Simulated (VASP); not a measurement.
# GaGe (I-4m2) in VASP: single point with PBE

Aim: the single point of GaGe with PBE.

Everything below comes from runs of VASP 6.6.1. Logs are shortened: lines on timing, memory, paths and dates and some standing lists are left out, and cuts for length are marked.

## 1. The cell of the first run

The structure is tetragonal, space group I-4m2 (No. 119). The conventional cell has a = 4.098 Å, b = 4.098 Å, c = 5.564 Å, α = 90.00°, β = 90.00°, γ = 90.00°. Within 3.3 Å of Ge (site symmetry -4m2) lie 4 Ga at 2.48 Å. Ga (site symmetry -4m2) has 4 Ge at 2.48 Å within 3.3 Å.

## 2. Single point, PBE

Input file INCAR:

```
PREC = Accurate ; ENCUT = 500
EDIFF = 1E-6 ; ISMEAR = -1
SIGMA = 0.05 ; LREAL = F
LASPH = T ; NELM = 120
ALGO = Normal ; ISIF = 2
LWAVE = F ; LCHARG = T
GGA = PE ; LELF = T
LVHAR = T ; NBANDS = 20
GGA_COMPAT = F
```

Input file KPOINTS:

```
Automatic mesh
0
Gamma
  7 7 7
```

Input file POSCAR:

```
GaGe
1.0
    0.0000000000      2.8978440000      2.7819302400
    2.8978440000      0.0000000000      2.7819302400
    2.8978440000      2.8978440000      0.0000000000
Ge Ga
1 1
Direct
    0.0000000000      0.0000000000      0.0000000000
    0.2500000000      0.2500000000      0.2500000000
```

Potentials or basis: VASP PAW PBE potentials, release 64 (Ge_d, Ga_d).

Command:

```
$ cat potpaw_PBE.64/Ge_d/POTCAR potpaw_PBE.64/Ga_d/POTCAR > POTCAR
$ mpirun -np 1 vasp_std > vasp.out
```

OUTCAR:

```text
PREC = Accurate
   ENCUT = 500
   EDIFF = 1E-6
   ISMEAR = -1
   LREAL = F
   LASPH = T
   NELM = 120
   ISIF = 2
   GGA = PE

 ion  position               nearest neighbor table
   1  0.000  0.000  0.000-   2 2.48   2 2.48   2 2.48   2 2.48
   2  0.250  0.250  0.250-   1 2.48   1 2.48   1 2.48   1 2.48

  LATTYP: Found a body centered tetragonal cell.
 ALAT       =     4.0981702864
 C/A-ratio  =     1.3576450199

  Lattice vectors:

 A1 = (   0.0000000000,  -2.8978440000,  -2.7819302400)
 A2 = (   0.0000000000,   2.8978440000,  -2.7819302400)
 A3 = (   2.8978440000,   0.0000000000,   2.7819302400)

Analysis of symmetry for initial positions (statically):
=====================================================================
 Subroutine PRICEL returns:
 Original cell was already a primitive cell.

 Routine SETGRP: Setting up the symmetry group for a
 body centered tetragonal supercell.

 Subroutine GETGRP returns: Found  8 space group operations
 (whereof  8 operations were pure point group operations)
 out of a pool of 16 trial point group operations.

The static configuration has the point symmetry D_2d.

Analysis of symmetry for dynamics (positions and initial velocities):
=====================================================================
 Subroutine PRICEL returns:
 Original cell was already a primitive cell.

 Routine SETGRP: Setting up the symmetry group for a
 body centered tetragonal supercell.

 Subroutine GETGRP returns: Found  8 space group operations
 (whereof  8 operations were pure point group operations)
 out of a pool of 16 trial point group operations.

The dynamic configuration has the point symmetry D_2d.

 Subroutine INISYM returns: Found  8 space group operations
 (whereof  8 operations are pure point group operations),
 and found     1 'primitive' translations

----------------------------------------------------------------------------------------

                                     Primitive cell

  volume of cell :      46.7225

  direct lattice vectors                    reciprocal lattice vectors
     0.000000000  2.897844000  2.781930240    -0.172542069  0.172542069  0.179731322
     2.897844000  0.000000000  2.781930240     0.172542069 -0.172542069  0.179731322
     2.897844000  2.897844000  0.000000000     0.172542069  0.172542069 -0.179731322

  length of vectors
     4.017043155  4.017043155  4.098170286     0.303059201  0.303059201  0.303059201

  position of ions in fractional coordinates (direct lattice)
     0.000000000  0.000000000  0.000000000
     0.250000000  0.250000000  0.250000000

  ion indices of the primitive-cell ions
   primitive index   ion index
                 1           1
                 2           2

----------------------------------------------------------------------------------------

 KPOINTS: Automatic mesh

Automatic generation of k-mesh.
 Grid dimensions read from file:
 generate k-points for:    7    7    7

 Generating k-lattice:

  Cartesian coordinates                     Fractional coordinates (reciprocal lattice)
    -0.024648867  0.024648867  0.025675903     0.142857143 -0.000000000  0.000000000
     0.024648867 -0.024648867  0.025675903    -0.000000000  0.142857143  0.000000000
     0.024648867  0.024648867 -0.025675903     0.000000000  0.000000000  0.142857143

  Length of vectors
     0.043294172  0.043294172  0.043294172

  Shift w.r.t. Gamma in fractional coordinates (k-lattice)
     0.000000000  0.000000000  0.000000000

 Subroutine IBZKPT returns following result:
 ===========================================

 Found     40 irreducible k-points:

 Following reciprocal coordinates:
            Coordinates               Weight
  0.000000  0.000000  0.000000      1.000000
  0.142857  0.000000  0.000000      8.000000
  0.285714  0.000000  0.000000      8.000000
  0.428571  0.000000  0.000000      8.000000
  0.142857  0.142857  0.000000      2.000000
  0.285714  0.142857  0.000000      8.000000
[... 16 lines left out ...]
  0.428571  0.285714  0.142857      8.000000
 -0.428571  0.285714  0.142857     16.000000
 [... further k-points ...]
   k-points           NKPTS =     40   k-points in BZ     NKDIM =     40   number of bands    NBANDS=     20
   number of dos      NEDOS =    301   number of ions     NIONS =      2
   total plane-waves  NPLWV =  27000
   dimension x,y,z NGX =    30 NGY =   30 NGZ =   30
   dimension x,y,z NGXF=    60 NGYF=   60 NGZF=   60
   ions per type =               1   1
   NGX,Y,Z   is equivalent  to a cutoff of  12.42, 12.42, 12.17 a.u.
   NGXF,Y,Z  is equivalent  to a cutoff of  24.83, 24.83, 24.34 a.u.
 SYSTEM =  unknown system
   PREC   = accura    normal or accurate (medium, high low for compatibility)
   ISTART =      0    job   : 0-new  1-cont  2-samecut
   ICHARG =      2    charge: 1-file 2-atom 10-const
   ISPIN  =      1    spin polarized calculation?
   LNONCOLLINEAR =      F non collinear calculations
   LSORBIT =      F    spin-orbit coupling
   LASPH  =      T    aspherical Exc in radial PAW
   ENCUT  =  500.0 eV  36.75 Ry    6.06 a.u.   7.32  7.32  7.47*2*pi/ulx,y,z
   NELM   =    120;   NELMIN=  2; NELMDL= -5     # of ELM steps
   EDIFF  = 0.1E-05   stopping-criterion for ELM
   LREAL  =      F    real-space projection
   EDIFFG = 0.1E-04   stopping-criterion for IOM
   NSW    =      0    number of steps for IOM
   IBRION =     -1    ionic relax: 0-MD 1-quasi-New 2-CG
   NFREE  =      0    steps in history (QN), initial steepest desc. (CG)
   ISIF   =      2    stress and relaxation
   ISYM   =      2    0-nonsym 1-usesym 2-fastsym
   POTIM  = 0.5000    time-step for ionic-motion
   TEBEG  =    0.0;   TEEND  =   0.0 temperature during run
   PSTRESS=    0.0 pullay stress
   NELECT =      27.0000    total number of electrons
   NUPDOWN=      -1.0000    fix difference up-down
   EMIN   =  10.00;   EMAX   =-10.00  energy-range for DOS
   EFERMI =   0.00;   METHOD = LEGACY
   ISMEAR =    -1;   SIGMA  =   0.05  broadening in eV -4-tet -1-fermi 0-gaus
   EFERMI_NEDOS =   21; number of points for ismear=-14 and -15
   IALGO  =     38    algorithm
   IMIX   =      4    mixing-type and parameters
     AMIX     =   0.40;   BMIX     =  1.00
     AMIX_MAG =   1.60;   BMIX_MAG =  1.00
  volume/ion in A,a.u.               =      23.36       157.65
  Fermi-wavevector in a.u.,A,eV,Ry     =   1.363601  2.576832 25.298781  1.859408
  Thomas-Fermi vector in A             =   2.489990
   LORBIT       =      0    0 simple, 1 ext, 2 COOP (PROOUT), +10 PAW based schemes
   GGA     = PE    functional components
   LHFCALC =     F    Hartree Fock is set to
   AEXX    =    0.0000 exact exchange contribution
   IVDW    =     0    specifies the selected vdW correction
   LEPSILON=     F    determine dielectric tensor
   LRPA    =     F    only Hartree local field effects (RPA)
 non-spin polarized calculation
  energy-cutoff  :      500.00
  volume of cell :       46.72
 maximum number of plane-waves:      1211
 NGX is ok and might be reduce to    30

 number of electron      26.9999995 magnetization

 Free energy of the ion-electron system (eV)
  ---------------------------------------------------
  ext. energy  EPLUGINS =         0.00000000
  ---------------------------------------------------
  free energy    TOTEN  =        -7.07462747 eV

  energy without entropy =       -7.06027735  energy(sigma->0) =       -7.06745241

 E-fermi :   3.3352     XC(G=0):  -9.7438

 val. band max:        3.3194956673   @ k =   0.2857  -0.0000   0.1429
 cond. band min:       3.3731181678   @ k =   0.2857   0.1429   0.0000
 fundamental gap:      0.0536225004
 Fermi energy:         3.3351673836

 k-point     1 :       0.0000    0.0000    0.0000
  band No.  band energies     occupation
      1     -20.5725      2.00000
      2     -20.5725      2.00000
      3     -20.5625      2.00000
      4     -20.5544      2.00000
      5     -20.5401      2.00000
      6     -10.9999      2.00000
[... 12 lines left out ...]
     19      11.2529      0.00000
     20      13.9158      0.00000

 k-point     2 :       0.1429    0.0000    0.0000
  band No.  band energies     occupation
      1     -20.5722      2.00000
      2     -20.5719      2.00000
      3     -20.5622      2.00000
      4     -20.5543      2.00000
      5     -20.5398      2.00000
      6     -11.0039      2.00000
[... 12 lines left out ...]
     19      12.4264      0.00000
     20      12.9484      0.00000

 k-point     3 :       0.2857    0.0000    0.0000
  band No.  band energies     occupation
      1     -20.5717      2.00000
      2     -20.5705      2.00000
      3     -20.5617      2.00000
      4     -20.5540      2.00000
      5     -20.5392      2.00000
      6     -11.0166      2.00000
[... 12 lines left out ...]
     19      12.4924      0.00000
     20      13.2849      0.00000

 k-point     4 :       0.4286    0.0000    0.0000
  band No.  band energies     occupation
      1     -20.5714      2.00000
      2     -20.5695      2.00000
      3     -20.5614      2.00000
      4     -20.5536      2.00000
      5     -20.5386      2.00000
      6     -11.0273      2.00000
[... 12 lines left out ...]
     19      14.1854      0.00000
     20      15.1090      0.00000

 k-point     5 :       0.1429    0.1429    0.0000
  band No.  band energies     occupation
      1     -20.5712      2.00000
      2     -20.5712      2.00000
      3     -20.5633      2.00000
      4     -20.5549      2.00000
      5     -20.5392      2.00000
      6     -11.0043      2.00000
[... 12 lines left out ...]
     19      12.2156      0.00000
     20      13.0293      0.00000

 k-point     6 :       0.2857    0.1429    0.0000
  band No.  band energies     occupation
      1     -20.5702      2.00000
      2     -20.5697      2.00000
      3     -20.5635      2.00000
      4     -20.5551      2.00000
      5     -20.5384      2.00000
      6     -11.0176      2.00000
[... 12 lines left out ...]
     19      12.8326      0.00000
     20      14.1786      0.00000

 k-point     7 :       0.4286    0.1429    0.0000
  band No.  band energies     occupation
      1     -20.5700      2.00000
      2     -20.5687      2.00000
      3     -20.5627      2.00000
      4     -20.5547      2.00000
      5     -20.5379      2.00000
      6     -11.0282      2.00000
[... 12 lines left out ...]
     19      13.7779      0.00000
     20      15.5575      0.00000
[... 277 lines left out ...]
 k-point    20 :      -0.4286    0.0000    0.1429
  band No.  band energies     occupation
      1     -20.5712      2.00000
      2     -20.5692      2.00000
      3     -20.5607      2.00000
      4     -20.5536      2.00000
      5     -20.5386      2.00000
      6     -11.0308      2.00000
[... 12 lines left out ...]
     19      13.8528      0.00000
     20      14.6889      0.00000

 k-point    21 :      -0.2857   -0.0000    0.1429
  band No.  band energies     occupation
      1     -20.5711      2.00000
      2     -20.5698      2.00000
      3     -20.5614      2.00000
      4     -20.5541      2.00000
      5     -20.5387      2.00000
      6     -11.0238      2.00000
[... 12 lines left out ...]
     19      12.6679      0.00000
     20      13.7894      0.00000

 k-point    22 :      -0.1429    0.0000    0.1429
  band No.  band energies     occupation
      1     -20.5718      2.00000
      2     -20.5706      2.00000
      3     -20.5622      2.00000
      4     -20.5544      2.00000
      5     -20.5393      2.00000
      6     -11.0121      2.00000
[... 12 lines left out ...]
     19      12.2443      0.00000
     20      13.5661      0.00000

 k-point    23 :       0.4286    0.2857    0.1429
  band No.  band energies     occupation
      1     -20.5692      2.00000
      2     -20.5685      2.00000
      3     -20.5635      2.00000
      4     -20.5553      2.00000
      5     -20.5376      2.00000
      6     -11.0283      2.00000
[... 12 lines left out ...]
     19      13.4908      0.00000
     20      15.5003      0.00000

 k-point    24 :      -0.4286    0.2857    0.1429
  band No.  band energies     occupation
      1     -20.5700      2.00000
      2     -20.5674      2.00000
      3     -20.5624      2.00000
      4     -20.5548      2.00000
      5     -20.5377      2.00000
      6     -11.0343      2.00000
[... 12 lines left out ...]
     19      13.5601      0.00000
     20      15.6315      0.00000

 [... further k-points ...]

------------------------ aborting loop because EDIFF is reached ----------------------------------------

  FORCE on cell =-STRESS in cart. coord.  units (eV):
  Direction    XX          YY          ZZ          XY          YZ          ZX
  --------------------------------------------------------------------------------------
  -------------------------------------------------------------------------------------
  Total        0.7843772      0.7843772      0.5569413      0.0000000      0.0000000      0.0000000
  in kB       26.8973378     26.8973378     19.0982572      0.0000000      0.0000000      0.0000000
  external PRESSURE =      24.2976443 kB  Pullay stress =       0.0000000 kB

 VOLUME and BASIS-vectors are now :
 -----------------------------------------------------------------------------
  energy-cutoff  :      500.00
  volume of cell :       46.72
      direct lattice vectors                 reciprocal lattice vectors
     0.000000000  2.897844000  2.781930240    -0.172542069  0.172542069  0.179731322
     2.897844000  0.000000000  2.781930240     0.172542069 -0.172542069  0.179731322
     2.897844000  2.897844000  0.000000000     0.172542069  0.172542069 -0.179731322

 POSITION                                       TOTAL-FORCE (eV/Angst)
 -----------------------------------------------------------------------------------
      0.00000      0.00000      0.00000         0.000000      0.000000      0.000000
      1.44892      1.44892      1.39097        -0.000000     -0.000000     -0.000000
 -----------------------------------------------------------------------------------
    total drift:                                0.000001      0.000001     -0.000001

  FREE ENERGIE OF THE ION-ELECTRON SYSTEM (eV)
  ---------------------------------------------------
  free  energy   TOTEN  =        -7.0746274691 eV

  energy  without entropy=       -7.0602773451  energy(sigma->0) =       -7.06745241
```

Wall time 20 s (1 thread of Intel Xeon 8481C, shared host); peak memory 0.19 GiB.

What came out:

```yaml
Free_energy: -7.0746 eV
Pressure: 2.4 GPa
Band_gap_on_the_k_mesh: zero (an odd number of electrons rules out a gap without spin polarisation)
```

Stress tensor (GPa, compression positive):
```
2.69 0.00 0.00
0.00 2.69 0.00
0.00 0.00 1.91
```

Levels at points of the mesh, in eV from the Fermi level:
```tsv
k point	band 11	band 12	band 13	band 14	band 15	band 16	band 17	band 18
(0.00, 0.00, 0.00)	-10.72	1.72	1.72	1.97	2.49	4.41	4.55	4.55
```

Caveat: an odd number of electrons without spin polarisation forces a metal; a magnetic or distorted state may lie lower.

The gap in the log of VASP goes by the Fermi energy; the results here count the filled bands.